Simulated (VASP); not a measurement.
Set up this calculation in VASP 6.6.1, as the native input.

* Task: single point
* Functional: PBE
* Potentials or basis: VASP PAW PBE potentials, release 64 (Zn, Cd, Te)
* Cutoff: 500 eV
* k mesh: 3 × 3 × 3
* Occupations: gaussian, width 0.2 eV
* Spin: no spin polarisation
* Dipole correction: no
* Further INCAR settings: ALGO = Normal; EDIFF = 1e-06; NBANDS = 36

The structure of ZnCd2Te3 lies in POSCAR:

```
ZnCd2Te3
1.0
    5.7856118716      0.0000000000      0.0000000000
    0.0000000000      5.7856118716      0.0000000000
    0.0000000000      0.0000000000      8.7985273410
Zn Cd Te
1 2 3
Direct
    0.0000000000      0.0000000000      0.0000000000
    0.5000000000      0.5000000000      0.1619096282
    0.5000000000      0.5000000000      0.8380903718
    0.0000000000      0.5000000000      0.5000000000
    0.5000000000      0.0000000000      0.5000000000
    0.5000000000      0.5000000000      0.5000000000
```

The cell was generated, and may not be a known phase.

The input as run:

INCAR

```
PREC = Accurate
ENCUT = 500
EDIFF = 1E-6
ISMEAR = 0
SIGMA = 0.2
LREAL = F
LASPH = T
NELM = 120
ALGO = Normal
ISIF = 2
LWAVE = F
LCHARG = T
GGA = PE
LELF = T
LVHAR = T
NBANDS = 36
GGA_COMPAT = F
```

KPOINTS

```
Automatic mesh
0
Gamma
  3 3 3
```

Potentials or basis: VASP PAW PBE potentials, release 64 (Zn, Cd, Te).

Run with:

```bash
$ cat potpaw_PBE.64/Zn/POTCAR potpaw_PBE.64/Cd/POTCAR potpaw_PBE.64/Te/POTCAR > POTCAR
$ mpirun -np 1 vasp_std > vasp.out
```

Results of the run:

```yaml
Pressure: -0.1 GPa
Largest_force: 0.072 eV/Å
Band_gap_on_the_k_mesh: zero (bands 27 and 28 overlap by 0.23 eV)
```

Caveat: the k points lie up to 0.36 Å⁻¹ apart; semilocal functionals underestimate gaps, and a narrow one can read as zero; spin-orbit coupling is left out, which moves the levels of the heavy elements.

Wall time 3.4 min on 1 thread of Intel Xeon 8481C (shared host), peak memory 0.36 GiB.
